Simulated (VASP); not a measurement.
# Si15O32 (a cell with a defect) in VASP: notebook

The runs below take Si15O32 (a cell with a defect) through single point, with PBE.

All numbers are computed with VASP 6.6.1; they aren't measurements. Logs are shortened: lines on timing, memory, paths and dates and some standing lists are left out, and cuts for length are marked.

**1. The cell of the first run**

The cell holds a defect, 47 atoms: a = 10.098 Å, b = 10.098 Å, c = 10.098 Å, α = 119.58°, β = 119.58°, γ = 90.74°.

**2. Single point, PBE, collinear spin**

Input file INCAR:

```
PREC = Accurate ; ENCUT = 520
EDIFF = 1E-6 ; ISMEAR = 0
SIGMA = 0.01 ; LREAL = Auto
LASPH = True ; NELM = 200
ALGO = Normal ; ISIF = 2
LWAVE = False ; LCHARG = False
ISPIN = 2 ; MAGMOM = 0 0 0 0 0 0 0 0 0 0 0 0 0 0 0 0 0 0.06 0.74 0 0.05 0 0 0 -0.13 0 0.74 0.05 0.05 0 0 0 0 0.01 0.01 0 0 0.72 0.05 0 0.05 0 0 0 -0.65 0 0
LORBIT = 11 ; NUPDOWN = 2.0
GGA = PE ; NBANDS = 159
GGA_COMPAT = False
```

Input file KPOINTS:

```
Automatic mesh
0
Gamma
  1 1 1
```

Input file POSCAR:

```
Si15O32
1.0
   -5.0813926900      5.0813926900      7.0944098900
    5.0813926900     -5.0813926900      7.0944098900
    5.0813926900      5.0813926900     -7.0944098900
Si O
15 32
Direct
    0.0972790674      0.0962515428      0.6905400265
    0.0997762619      0.5977336765      0.2025703321
    0.6117096180      0.1172963298      0.2298072520
    0.4738888716      0.2541742584     -0.0017860264
    0.4703615290      0.7682997411      0.4820634314
    0.9805934329      0.2658144700      0.4785435924
    0.9796146633      0.7676624613      0.0054362400
    0.0219423146      0.2218175831     -0.0093941670
    0.0178672965      0.7227586805      0.4941299220
    0.5451086637      0.2743297511      0.5475273817
    0.5217348219      0.7316223504      0.0119191377
    0.1609032347      0.1477458694      0.2893936595
    0.1411019846      0.6389419020      0.7818158138
    0.6517225357      0.1456133455      0.7996385400
    0.6409359599      0.6250522306      0.2820466091
    0.0270829582      0.1138692429      0.8103893200
    0.0511962850      0.6100632500      0.3383578706
    0.5994208775      0.2095352610      0.4058353521
    0.5620713727      0.6917452036      0.8579540471
    0.0211282745      0.4523526432      0.6370779318
    0.0602878205      0.9584704845      0.1805376956
    0.5283932824      0.4401999535      0.1695097952
    0.5366229684      0.9565154994      0.6536417082
    0.2893204195      0.1993125216      0.8254109435
    0.2814552413      0.7204556770      0.3136780653
    0.7942065876      0.1943603692      0.2990921476
    0.7905342148      0.7331419068      0.8458197396
    0.3517140509      0.1831451622      0.4320102902
    0.3275348817      0.6471336865      0.9017675269
    0.8387213332      0.1627621295      0.9297993830
    0.8301629946      0.6489802632      0.4129678355
    0.1400566326      0.1894936681      0.1455787657
    0.1318695425      0.7228749481      0.6772198165
    0.6442186940      0.2283718171      0.6938507494
    0.6202118033      0.6659078271      0.1369836473
    0.0841094616      0.4116237978      0.0717144979
    0.0643301720      0.9059005961      0.5507861841
    0.5818404914      0.4714325821      0.6415147404
    0.5704385512      0.9269090541      0.1485477547
    0.0988585380      0.2617759451      0.4124569936
    0.0879661460      0.7372516711      0.9217302170
    0.5938764413      0.2449040261      0.9334401846
    0.5883082193      0.7485399990      0.4123068916
    0.4827484187      0.1362064924      0.0666617005
    0.4243293681      0.6317170521      0.5095037127
    1.0011320186      0.1593085017      0.5616900923
    0.9782530871      0.6518327641      0.0730880504
```

Potentials or basis: VASP PAW PBE potentials, release 64 (Si, O).

Run with:

```sh
$ cat potpaw_PBE.64/Si/POTCAR potpaw_PBE.64/O/POTCAR > POTCAR
$ mpirun -np 1 vasp_gam > vasp.out
```

OUTCAR:

```text
PREC = Accurate
   ENCUT = 520
   EDIFF = 1E-6
   ISMEAR = 0
   LREAL = Auto
   LASPH = True
   NELM = 200
   ISIF = 2
   ISPIN = 2
   LORBIT = 11
   NUPDOWN = 2.0
   GGA = PE

 ion  position               nearest neighbor table
   1  0.097  0.096  0.691-  46 1.62  16 1.62  37 1.62  24 1.62   9 3.13   8 3.14
   2  0.100  0.598  0.203-  17 1.62  36 1.62  47 1.63  25 1.64   7 3.07   5 3.09   9 3.12   8 3.14

   3  0.612  0.117  0.230-  39 1.62  18 1.62  26 1.63  44 1.63   6 3.06   4 3.06
   4  0.474  0.254  0.998-  42 1.62  24 1.62  22 1.63  44 1.63   3 3.06  15 3.09  14 3.14
   5  0.470  0.768  0.482-  23 1.62  43 1.63  45 1.64  25 1.65   2 3.09  15 3.12
   6  0.981  0.266  0.479-  46 1.62  40 1.62  20 1.62  26 1.63   3 3.06  12 3.10  13 3.12
   7  0.980  0.768  0.005-  47 1.62  41 1.63  21 1.64  27 1.66   2 3.07
   8  0.022  0.222  0.991-  16 1.62  30 1.63  32 1.63  36 1.63  14 3.10  12 3.12   2 3.14   1 3.14

   9  0.018  0.723  0.494-  37 1.62  33 1.62  31 1.63  17 1.63  13 3.10   2 3.12   1 3.13  15 3.13

  10  0.545  0.274  0.548-  34 1.62  18 1.62  28 1.63  38 1.66
  11  0.522  0.732  0.012-  35 1.62  39 1.63  29 1.64  19 1.66  15 3.12
  12  0.161  0.148  0.289-  32 1.62  40 1.62  28 1.63  21 1.63   6 3.10   8 3.12
  13  0.141  0.639  0.782-  20 1.62  33 1.62  41 1.63  29 1.63   9 3.10   6 3.12
  14  0.652  0.146  0.800-  42 1.62  30 1.62  23 1.63  34 1.63   8 3.10   4 3.14
  15  0.641  0.625  0.282-  31 1.62  22 1.63  43 1.63  35 1.63   4 3.09  11 3.12   5 3.12   9 3.13

  16  0.027  0.114  0.810-   1 1.62   8 1.62
  17  0.051  0.610  0.338-   2 1.62   9 1.63
  18  0.599  0.210  0.406-   3 1.62  10 1.62
  19  0.562  0.692  0.858-  11 1.66
  20  0.021  0.452  0.637-  13 1.62   6 1.62
  21  0.060  0.958  0.181-  12 1.63   7 1.64
  22  0.528  0.440  0.170-  15 1.63   4 1.63
  23  0.537  0.957  0.654-   5 1.62  14 1.63
  24  0.289  0.199  0.825-   4 1.62   1 1.62
  25  0.281  0.720  0.314-   2 1.64   5 1.65
  26  0.794  0.194  0.299-   3 1.63   6 1.63
  27  0.791  0.733  0.846-   7 1.66
[... 6 lines left out ...]
  34  0.644  0.228  0.694-  10 1.62  14 1.63
  35  0.620  0.666  0.137-  11 1.62  15 1.63
  36  0.084  0.412  0.072-   2 1.62   8 1.63
  37  0.064  0.906  0.551-   9 1.62   1 1.62
  38  0.582  0.471  0.642-  10 1.66
  39  0.570  0.927  0.149-   3 1.62  11 1.63
  40  0.099  0.262  0.412-   6 1.62  12 1.62
  41  0.088  0.737  0.922-  13 1.63   7 1.63
  42  0.594  0.245  0.933-  14 1.62   4 1.62
  43  0.588  0.749  0.412-   5 1.63  15 1.63
  44  0.483  0.136  0.067-   3 1.63   4 1.63
  45  0.424  0.632  0.510-   5 1.64
  46  0.001  0.159  0.562-   1 1.62   6 1.62
  47  0.978  0.652  0.073-   7 1.62   2 1.63
[... 257 lines left out ...]

 Free energy of the ion-electron system (eV)
  ---------------------------------------------------
  ext. energy  EPLUGINS =         0.00000000
  ---------------------------------------------------
  free energy    TOTEN  =      -358.33878637 eV

  energy without entropy =     -358.33878637  energy(sigma->0) =     -358.33878637

 E-fermi :  -0.1670     XC(G=0):  -8.0180

 val. band max:       -0.2061443443   @ k =   0.0000   0.0000   0.0000
 cond. band min:       0.5012572016   @ k =   0.0000   0.0000   0.0000
 fundamental gap:      0.7074015458
 Fermi energy:        -0.1398983882

 spin component 1

 k-point     1 :       0.0000    0.0000    0.0000
  band No.  band energies     occupation
      1     -19.9442      1.00000
      2     -19.5704      1.00000
      3     -19.5528      1.00000
      4     -19.5427      1.00000
      5     -19.3893      1.00000
      6     -19.1459      1.00000
[... 130 lines left out ...]
    137       7.9565      0.00000
    138       8.0301      0.00000
 Fermi energy:        -0.1669736831

 spin component 2

 k-point     1 :       0.0000    0.0000    0.0000
  band No.  band energies     occupation
      1     -19.9326      1.00000
      2     -19.5821      1.00000
      3     -19.5279      1.00000
      4     -19.5223      1.00000
      5     -19.3730      1.00000
      6     -19.1569      1.00000
[... 130 lines left out ...]
    137       7.9821      0.00000
    138       8.0329      0.00000
 [bands above 138 left out]

------------------------ aborting loop because EDIFF is reached ----------------------------------------

  FORCE on cell =-STRESS in cart. coord.  units (eV):
  Direction    XX          YY          ZZ          XY          YZ          ZX
  --------------------------------------------------------------------------------------
  -------------------------------------------------------------------------------------
  Total       -2.6838074      1.2968058     -2.4082349     -0.1144049     -2.0488362     -0.7227045
  in kB       -5.8684058      2.8355919     -5.2658398     -0.2501574     -4.4799796     -1.5802637
  external PRESSURE =      -2.7662179 kB  Pullay stress =       0.0000000 kB

 VOLUME and BASIS-vectors are now :
 -----------------------------------------------------------------------------
  energy-cutoff  :      520.00
  volume of cell :      732.73
      direct lattice vectors                 reciprocal lattice vectors
    -5.081392690  5.081392690  7.094409890     0.000000000  0.098398221  0.070478025
     5.081392690 -5.081392690  7.094409890     0.098398221  0.000000000  0.070478025
     5.081392690  5.081392690 -7.094409890     0.098398221  0.098398221  0.000000000

 POSITION                                       TOTAL-FORCE (eV/Angst)
 -----------------------------------------------------------------------------------
      3.50368      3.51413     -3.52599        -0.012472     -0.024042      0.013868
      3.55966     -1.50098      3.51130        -0.023602     -0.010026     -0.002661
     -1.34457      3.68005      3.54152        -0.010153     -0.001551     -0.025600
      3.95586      6.18877     -1.91656         0.002181     -0.018080     -0.000153
      3.96349      0.93561      5.36762         0.045531     -0.009493      0.087615
     -1.20040      6.06374      5.44754         0.013237     -0.006676      0.001462
[... 39 lines left out ...]
      3.65792      2.05041     -2.84663         0.006554      0.002626      0.010546
     -1.28728      2.03006     11.04598         0.006377     -0.002439      0.003945
 -----------------------------------------------------------------------------------
    total drift:                                0.002916     -0.020056      0.005553

  FREE ENERGIE OF THE ION-ELECTRON SYSTEM (eV)
  ---------------------------------------------------
  free  energy   TOTEN  =      -358.3387863673 eV

  energy  without entropy=     -358.3387863673  energy(sigma->0) =     -358.33878637

 total charge

# of ion       s       p       d       tot
------------------------------------------
    1        0.634   0.978   0.000   1.611
    2        0.637   0.973   0.000   1.609
    3        0.636   0.980   0.000   1.616
    4        0.637   0.978   0.000   1.615
    5        0.648   0.980   0.000   1.629
    6        0.637   0.981   0.000   1.618
[... 39 lines left out ...]
   46        1.543   3.703   0.000   5.246
   47        1.550   3.681   0.000   5.230
--------------------------------------------------
tot         59.279 130.913   0.000 190.192

 magnetization (x)

# of ion       s       p       d       tot
------------------------------------------
    1       -0.000  -0.000   0.000  -0.000
    2        0.000   0.001   0.000   0.001
    3       -0.000  -0.001   0.000  -0.002
    4        0.000  -0.000   0.000   0.000
    5        0.005   0.008   0.000   0.013
    6        0.000  -0.000   0.000   0.000
[... 39 lines left out ...]
   46       -0.000   0.000   0.000   0.000
   47       -0.000  -0.001   0.000  -0.001
--------------------------------------------------
tot          0.027   1.651   0.000   1.678
```

Run time: 11 min. Hardware: 1 thread of Oxide Virtual Turin-like, shared host; peak memory 1.3 GiB.

What came out:

- Free energy: -358.3388 eV
- Pressure: -0.3 GPa
- Largest force: 0.112 eV/Å
- Net moment: 2.00 μB per cell
- Site moments: Si -0.00, +0.00, +0.01, -0.01 (each value once); O +0.00, -0.00, +0.06, +0.72, +0.05, -0.12, +0.01, +0.70, +0.04, -0.64 (each value once) μB
- Valence electrons inside the program's atomic spheres: Si 1.61, 1.62, 1.63 (each value once); O 5.24, 4.86, 5.22, 5.23, 5.19, 5.25, 4.89 (each value once)

Forces in eV/Å, atoms in the order of the input:
```
Si  -0.012 -0.024  0.014
Si  -0.024 -0.010 -0.003
Si  -0.010 -0.002 -0.026
Si   0.002 -0.018  0.000
Si   0.046 -0.009  0.088
Si   0.013 -0.007  0.001
Si  -0.005  0.056  0.012
Si  -0.022  0.023 -0.003
Si  -0.010  0.021  0.000
Si  -0.029  0.020 -0.005
Si   0.048  0.025 -0.041
Si   0.009  0.021  0.011
Si   0.007  0.016 -0.008
Si   0.015  0.009 -0.011
Si   0.011  0.018 -0.005
O    0.005 -0.001  0.009
O    0.004 -0.010  0.013
O    0.000 -0.006 -0.006
O   -0.071 -0.028  0.055
O   -0.005  0.001  0.015
O   -0.017 -0.001  0.002
O   -0.003  0.004  0.008
O   -0.008  0.002  0.010
O    0.000 -0.001 -0.014
O    0.004 -0.006  0.006
O    0.002  0.006 -0.007
O    0.001 -0.080 -0.011
O   -0.001 -0.004  0.008
O    0.006 -0.004  0.015
O   -0.003 -0.007  0.015
O   -0.001 -0.006  0.017
O    0.005 -0.004 -0.008
O   -0.008 -0.003 -0.011
O   -0.001  0.001 -0.010
O    0.005 -0.004 -0.008
O    0.008  0.002 -0.010
O    0.005  0.004 -0.008
O    0.047 -0.016  0.037
O   -0.007 -0.004  0.003
O   -0.006  0.001 -0.010
O    0.020  0.000 -0.022
O   -0.008 -0.003 -0.011
O    0.001 -0.006 -0.015
O    0.001  0.001  0.005
O   -0.026  0.033 -0.104
O    0.007  0.003  0.011
O    0.006 -0.002  0.004
```

Stress tensor (GPa, compression positive):
```
-0.59 -0.03 -0.16
-0.03  0.28 -0.45
-0.16 -0.45 -0.53
```

Caveat: the k points lie up to 0.76 Å⁻¹ apart; the total moment is fixed, so each spin has its own Fermi level and the state may be an excited one.

[end of part 1 of 2]
